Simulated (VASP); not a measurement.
# Si5HS in VASP: single point with PBE+D3(BJ)

Aim: the single point of Si5HS with PBE+D3(BJ).

Everything below comes from runs of VASP 6.6.1. Logs are shortened: lines on timing, memory, paths and dates and some standing lists are left out, and cuts for length are marked.

## (1) The cell of the first run

The cell holds a slab with vacuum, 14 atoms: a = 3.834 Å, b = 3.834 Å, c = 32.003 Å, α = 90.00°, β = 90.00°, γ = 120.00°.

## (2) Single point, PBE+D3(BJ)

INCAR reads:

```
ALGO = Normal
DIPOL = 0.5 0.5 0.500
EDIFF = 1E-6
ENCUT = 400
GGA = PE
GGA_COMPAT = False
IDIPOL = 3
ISIF = 2
ISMEAR = 0
IVDW = 12
LASPH = True
LCHARG = False
LDIPOL = True
LREAL = False
LWAVE = False
NBANDS = 40
NELM = 120
NELMDL = -8
PREC = Accurate
SIGMA = 0.03
```

KPOINTS reads:

```
k-points
0
Gamma
  9 9 1
```

POSCAR reads:

```
Si5HS
1.0
    3.8335631348      0.0000000000      0.0000000000
   -1.9167815175      3.3199631024      0.0000000000
    0.0000000000      0.0000000000     32.0028494380
Si S H
10 2 2
Direct
    0.0115671587      0.0059662386      0.2922427961
    0.6777394727      0.3390019980      0.3165784281
    0.6663871221      0.3332850220      0.3899778168
    0.3330113919      0.6665743035      0.4144465060
    0.3333438619      0.6666822679      0.4877821915
   -0.0000308769     -0.0000254854      0.5122173729
    0.0003028355      0.0000830546      0.5855530508
    0.6669269422      0.3333722485      0.6100216619
    0.6555829020      0.3276593355      0.6834210876
    0.3217544716      0.6606947239      0.7077568165
    0.2776394508      0.6384719449      0.7751784518
    0.0557381466      0.0282164824      0.2248215874
    0.6832388630      0.8409610874      0.7815797152
   -0.3498687421     -0.1742762217      0.2184256316
```

Potentials or basis: VASP PAW PBE potentials, release 64 (Si, S, H).

On the command line:

```console
$ cat potpaw_PBE.64/Si/POTCAR potpaw_PBE.64/S/POTCAR potpaw_PBE.64/H/POTCAR > POTCAR
$ mpirun -np 1 vasp_std > vasp.out
```

OUTCAR:

```text
EDIFF = 1E-6
   ENCUT = 400
   GGA = PE
   ISIF = 2
   ISMEAR = 0
   IVDW = 12
   LASPH = True
   LREAL = False
   NELM = 120
   NELMDL = -8
   PREC = Accurate
 IVDW          = 12

 ion  position               nearest neighbor table
   1  0.012  0.006  0.292-  12 2.16   2 2.34   2 2.35   2 2.35
   2  0.678  0.339  0.317-   1 2.34   1 2.35   1 2.35   3 2.35
   3  0.666  0.333  0.390-   4 2.35   4 2.35   4 2.35   2 2.35
   4  0.333  0.667  0.414-   5 2.35   3 2.35   3 2.35   3 2.35
   5  0.333  0.667  0.488-   4 2.35   6 2.35   6 2.35   6 2.35
   6  1.000  1.000  0.512-   7 2.35   5 2.35   5 2.35   5 2.35
   7  0.000  0.000  0.586-   6 2.35   8 2.35   8 2.35   8 2.35
   8  0.667  0.333  0.610-   7 2.35   7 2.35   7 2.35   9 2.35
   9  0.656  0.328  0.683-  10 2.34  10 2.35  10 2.35   8 2.35
  10  0.322  0.661  0.708-  11 2.16   9 2.34   9 2.35   9 2.35
  11  0.278  0.638  0.775-  13 1.36  10 2.16
  12  0.056  0.028  0.225-  14 1.36   1 2.16
  13  0.683  0.841  0.782-  11 1.36
  14  0.650  0.826  0.218-  12 1.36

  LATTYP: Found a hexagonal cell.
 ALAT       =     3.8335631348
 C/A-ratio  =     8.3480689668

  Lattice vectors:

 A1 = (   3.8335631348,   0.0000000000,   0.0000000000)
 A2 = (  -1.9167815175,   3.3199631024,   0.0000000000)
 A3 = (   0.0000000000,   0.0000000000,  32.0028494380)

Analysis of symmetry for initial positions (statically):
=====================================================================
 Subroutine PRICEL returns:
 Original cell was already a primitive cell.

 Routine SETGRP: Setting up the symmetry group for a
 hexagonal supercell.

 Subroutine GETGRP returns: Found  1 space group operations
 (whereof  1 operations were pure point group operations)
 out of a pool of 24 trial point group operations.

The static configuration has the point symmetry C_1 .

Analysis of symmetry for dynamics (positions and initial velocities):
=====================================================================
 Subroutine PRICEL returns:
 Original cell was already a primitive cell.

 Routine SETGRP: Setting up the symmetry group for a
 hexagonal supercell.

 Subroutine GETGRP returns: Found  1 space group operations
 (whereof  1 operations were pure point group operations)
 out of a pool of 24 trial point group operations.

The dynamic configuration has the point symmetry C_1 .

 Subroutine INISYM returns: Found  1 space group operations
 (whereof  1 operations are pure point group operations),
 and found     1 'primitive' translations

----------------------------------------------------------------------------------------

                                     Primitive cell

  volume of cell :     407.3095

  direct lattice vectors                    reciprocal lattice vectors
     3.833563135  0.000000000  0.000000000     0.260853927  0.150604079  0.000000000
    -1.916781518  3.319963102  0.000000000     0.000000000  0.301208167  0.000000000
     0.000000000  0.000000000 32.002849438     0.000000000  0.000000000  0.031247218

  length of vectors
     3.833563135  3.833563145 32.002849438     0.301208168  0.301208167  0.031247218

  position of ions in fractional coordinates (direct lattice)
     0.011567159  0.005966239  0.292242796
     0.677739473  0.339001998  0.316578428
     0.666387122  0.333285022  0.389977817
     0.333011392  0.666574303  0.414446506
     0.333343862  0.666682268  0.487782192
     0.999969123  0.999974515  0.512217373
     0.000302836  0.000083055  0.585553051
     0.666926942  0.333372248  0.610021662
     0.655582902  0.327659336  0.683421088
     0.321754472  0.660694724  0.707756817
     0.277639451  0.638471945  0.775178452
     0.055738147  0.028216482  0.224821587
     0.683238863  0.840961087  0.781579715
     0.650131258  0.825723778  0.218425632

  ion indices of the primitive-cell ions
   primitive index   ion index
                 1           1
                 2           2
[... 26 lines left out ...]
     0.000000000  0.000000000  0.031247218     0.000000000  0.000000000  1.000000000

  Length of vectors
     0.033467574  0.033467574  0.031247218

  Shift w.r.t. Gamma in fractional coordinates (k-lattice)
     0.000000000  0.000000000  0.000000000

 Subroutine IBZKPT returns following result:
 ===========================================

 Found     41 irreducible k-points:

 Following reciprocal coordinates:
            Coordinates               Weight
  0.000000  0.000000  0.000000      1.000000
  0.111111 -0.000000  0.000000      2.000000
  0.000000  0.111111  0.000000      2.000000
 -0.111111  0.111111  0.000000      2.000000
  0.222222  0.000000  0.000000      2.000000
  0.000000  0.222222  0.000000      2.000000
[... 16 lines left out ...]
  0.333333  0.111111  0.000000      2.000000
 -0.111111  0.444444  0.000000      2.000000
 [... further k-points ...]
   k-points           NKPTS =     41   k-points in BZ     NKDIM =     41   number of bands    NBANDS=     40
   number of dos      NEDOS =    301   number of ions     NIONS =     14
   total plane-waves  NPLWV = 164640
   dimension x,y,z NGX =    28 NGY =   28 NGZ =  210
   dimension x,y,z NGXF=    56 NGYF=   56 NGZF=  420
   ions per type =              10   2   2
   NGX,Y,Z   is equivalent  to a cutoff of  12.14, 12.14, 10.91 a.u.
   NGXF,Y,Z  is equivalent  to a cutoff of  24.28, 24.28, 21.82 a.u.
 SYSTEM =  unknown system
   PREC   = accura    normal or accurate (medium, high low for compatibility)
   ISTART =      0    job   : 0-new  1-cont  2-samecut
   ICHARG =      2    charge: 1-file 2-atom 10-const
   ISPIN  =      1    spin polarized calculation?
   LNONCOLLINEAR =      F non collinear calculations
   LSORBIT =      F    spin-orbit coupling
   LASPH  =      T    aspherical Exc in radial PAW
   ENCUT  =  400.0 eV  29.40 Ry    5.42 a.u.   6.25  6.25 52.19*2*pi/ulx,y,z
   NELM   =    120;   NELMIN=  2; NELMDL= -8     # of ELM steps
   EDIFF  = 0.1E-05   stopping-criterion for ELM
   LREAL  =      F    real-space projection
   EDIFFG = 0.1E-04   stopping-criterion for IOM
   NSW    =      0    number of steps for IOM
   IBRION =     -1    ionic relax: 0-MD 1-quasi-New 2-CG
   NFREE  =      0    steps in history (QN), initial steepest desc. (CG)
   ISIF   =      2    stress and relaxation
   ISYM   =      2    0-nonsym 1-usesym 2-fastsym
   POTIM  = 0.5000    time-step for ionic-motion
   TEBEG  =    0.0;   TEEND  =   0.0 temperature during run
   PSTRESS=    0.0 pullay stress
   NELECT =      54.0000    total number of electrons
   NUPDOWN=      -1.0000    fix difference up-down
   EMIN   =  10.00;   EMAX   =-10.00  energy-range for DOS
   EFERMI =   0.00;   METHOD = LEGACY
   ISMEAR =     0;   SIGMA  =   0.03  broadening in eV -4-tet -1-fermi 0-gaus
   EFERMI_NEDOS =   21; number of points for ismear=-14 and -15
   IALGO  =     38    algorithm
   IMIX   =      4    mixing-type and parameters
     AMIX     =   0.40;   BMIX     =  1.00
     AMIX_MAG =   1.60;   BMIX_MAG =  1.00
  volume/ion in A,a.u.               =      29.09       196.33
  Fermi-wavevector in a.u.,A,eV,Ry     =   0.834766  1.577478  9.480998  0.696834
  Thomas-Fermi vector in A             =   1.948212
   LORBIT       =      0    0 simple, 1 ext, 2 COOP (PROOUT), +10 PAW based schemes
   GGA     = PE    functional components
   LHFCALC =     F    Hartree Fock is set to
   AEXX    =    0.0000 exact exchange contribution
   IVDW    =    12    specifies the selected vdW correction
   LEPSILON=     F    determine dielectric tensor
   LRPA    =     F    only Hartree local field effects (RPA)
 non-spin polarized calculation
 Gauss-broadening in eV      SIGMA  =   0.03
  energy-cutoff  :      400.00
  volume of cell :      407.31
 maximum number of plane-waves:      7437
 NGX is ok and might be reduce to    28
   NGX = 13   NGY = 13   NGZ =105

 dipolmoment           0.000000      0.000000     -0.000000 electrons x Angstroem

 number of electron      53.9999999 magnetization

 dipolmoment           0.000000      0.000000      0.000003 electrons x Angstroem

 Free energy of the ion-electron system (eV)
  ---------------------------------------------------
  ext. energy  EPLUGINS =         0.00000000
  ---------------------------------------------------
  free energy    TOTEN  =       -70.31896868 eV

  energy without entropy =      -70.31896868  energy(sigma->0) =      -70.31896868

 E-fermi :   1.6741     XC(G=0):  -6.1490

 val. band max:        1.4870634384   @ k =   0.0000   0.0000   0.0000
 cond. band min:       2.1050379006   @ k =   0.0000   0.4444   0.0000
 fundamental gap:      0.6179744621
 Fermi energy:         1.6741321082

 k-point     1 :       0.0000    0.0000    0.0000
  band No.  band energies     occupation
      1     -12.6455      2.00000
      2     -12.6453      2.00000
      3     -10.5304      2.00000
      4     -10.1530      2.00000
      5      -9.5922      2.00000
      6      -8.9661      2.00000
[... 997 lines left out ...]
     38       5.3603      0.00000
     39       5.6770      0.00000

 [... further k-points ...]

 [bands above 39 left out]

------------------------ aborting loop because EDIFF is reached ----------------------------------------

 vacuum level on the upper side and lower side of the slab       (xc-potential included)        -0.129        -0.129

 Edisp (eV)   -3.45344

 E8    (eV) :    -1.4150

  FORCE on cell =-STRESS in cart. coord.  units (eV):
  Direction    XX          YY          ZZ          XY          YZ          ZX
  --------------------------------------------------------------------------------------
  -------------------------------------------------------------------------------------
  Total      -0.02401     0.54095    -0.36551    -0.49861     0.01050    -0.00120
  in kB      -0.09444     2.12787    -1.43777    -1.96130     0.04129    -0.00471
  external pressure =        0.20 kB  Pullay stress =        0.00 kB

 VOLUME and BASIS-vectors are now :
 -----------------------------------------------------------------------------
  energy-cutoff  :      400.00
  volume of cell :      407.31
      direct lattice vectors                 reciprocal lattice vectors
     3.833563135  0.000000000  0.000000000     0.260853927  0.150604079  0.000000000
    -1.916781518  3.319963102  0.000000000     0.000000000  0.301208167  0.000000000
     0.000000000  0.000000000 32.002849438     0.000000000  0.000000000  0.031247218

 POSITION                                       TOTAL-FORCE (eV/Angst)
 -----------------------------------------------------------------------------------
      0.03291      0.01981      9.35260         0.003189     -0.000368     -0.020075
      1.94836      1.12547     10.13141        -0.002140      0.000957      0.001567
      1.91580      1.10649     12.48040         0.001068     -0.000339     -0.001146
     -0.00106      2.21300     13.26347        -0.000444      0.000606      0.000111
      0.00001      2.21336     15.61042         0.000457     -0.000466     -0.000457
      1.91671      3.31988     16.39242        -0.000442      0.000481      0.000468
      0.00100      0.00028     18.73937         0.000414     -0.000614     -0.000149
      1.91770      1.10678     19.52243        -0.000970      0.000403      0.001159
      1.88517      1.08782     21.87142         0.002011     -0.001024     -0.001512
     -0.03294      2.19348     22.65023        -0.002699      0.000660      0.020256
     -0.15946      2.11970     24.80792         0.043590      0.024844     -0.015276
      0.15959      0.09368      7.19493        -0.044207     -0.025234      0.015663
      1.00730      2.79196     25.01278        -0.041964     -0.023664     -0.009602
      0.90959      2.74137      6.99024         0.042136      0.023758      0.008994
 -----------------------------------------------------------------------------------
    total drift:                                0.000026     -0.000037      0.000066

  FREE ENERGIE OF THE ION-ELECTRON SYSTEM (eV)
  ---------------------------------------------------
  free  energy   TOTEN  =       -73.7724046486 eV

  energy  without entropy=      -73.7724046486  energy(sigma->0) =      -73.77240465

 vacuum level on the upper side and lower side of the slab         6.242         6.242
```

Run time: 13 min. Hardware: 1 thread of Intel Xeon Platinum 8559C (Emerald Rapids), shared host; peak memory 0.63 GiB.

Results:

| Property | Result |
| --- | --- |
| Free energy | -73.7724 eV |
| Largest force | 0.053 eV/Å |
| Band gap on the k mesh | 0.62 eV (least direct gap 1.41 eV) |
| Dispersion energy per atom | -0.247 eV |

Forces in eV/Å, atoms in the order of the input:
```
Si   0.003  0.000 -0.020
Si  -0.002  0.001  0.002
Si   0.001  0.000 -0.001
Si   0.000  0.001  0.000
Si   0.000  0.000  0.000
Si   0.000  0.000  0.000
Si   0.000 -0.001  0.000
Si  -0.001  0.000  0.001
Si   0.002 -0.001 -0.002
Si  -0.003  0.001  0.020
S    0.044  0.025 -0.015
S   -0.044 -0.025  0.016
H   -0.042 -0.024 -0.010
H    0.042  0.024  0.009
```

Levels at points of the mesh, in eV from the valence-band top:
| k point | band 24 | band 25 | band 26 | band 27 | band 28 | band 29 | band 30 | band 31 |
| --- | --- | --- | --- | --- | --- | --- | --- | --- |
| (0.00, 0.00, 0.00) | -0.50 | -0.25 | -0.09 | 0.00 | 1.41 | 1.52 | 1.68 | 2.03 |

Caveat: semilocal functionals underestimate gaps, and a narrow one can read as zero.
